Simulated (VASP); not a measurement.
Write the native input for VASP 6.6.1 that does the following.

- Task: single point
- Functional: PBE
- Dispersion: D3(BJ)
- Potentials or basis: VASP PAW PBE potentials, release 64 (B, P)
- Cutoff: 420 eV
- k mesh: 9 × 9 × 1
- Occupations: gaussian, width 0.05 eV
- Spin: no spin polarisation
- Dipole correction: yes
- Further INCAR settings: ALGO = Normal; EDIFF = 1e-06; NBANDS = 16; NELMDL = -8

The structure of BP lies in POSCAR:

```
BP
1.0
    3.2059829824      0.0000000000      0.0000000000
   -1.6029914912      2.7764627069      0.0000000000
    0.0000000000      0.0000000000     17.5000000000
B P
2 2
Direct
    0.3333333333      0.6666666667      0.2571428571
    0.5555555556      0.4444444444      0.4960000000
    0.6666666667      0.3333333333      0.2571428571
    0.8888888889      0.1111111111      0.4960000000
```

This cell differs from its parent crystal: layers slid over each other.

These files were run (other wordings do the same):

INCAR

```
PREC = Accurate ; ENCUT = 420
EDIFF = 1E-6 ; ISMEAR = 0
SIGMA = 0.05 ; LREAL = False
LASPH = True ; NELM = 120
ALGO = Normal ; ISIF = 2
LWAVE = False ; LCHARG = False
LDIPOL = True ; IDIPOL = 3
DIPOL = 0.5 0.5 0.377 ; GGA = PE
IVDW = 12 ; NBANDS = 16
GGA_COMPAT = False ; NELMDL = -8
```

KPOINTS

```
Automatic mesh
0
Gamma
  9 9 1
```

Potentials or basis: VASP PAW PBE potentials, release 64 (B, P).

Launch:

```console
$ cat potpaw_PBE.64/B/POTCAR potpaw_PBE.64/P/POTCAR > POTCAR
$ mpirun -np 1 vasp_std > vasp.out
```

It gave:

```json
{"Largest force": "0.067 eV/Å", "Band gap on the k mesh": "0.72 eV", "Dispersion energy per atom": "-0.161 eV"}
```

Caveat: the cell differs from its parent crystal (layers slid over each other); semilocal functionals underestimate gaps, and a narrow one can read as zero.

Run time: 75 s on 1 thread of Intel(R) Xeon(R) Processor (Emerald Rapids), on a shared host, peak memory 0.26 GiB.
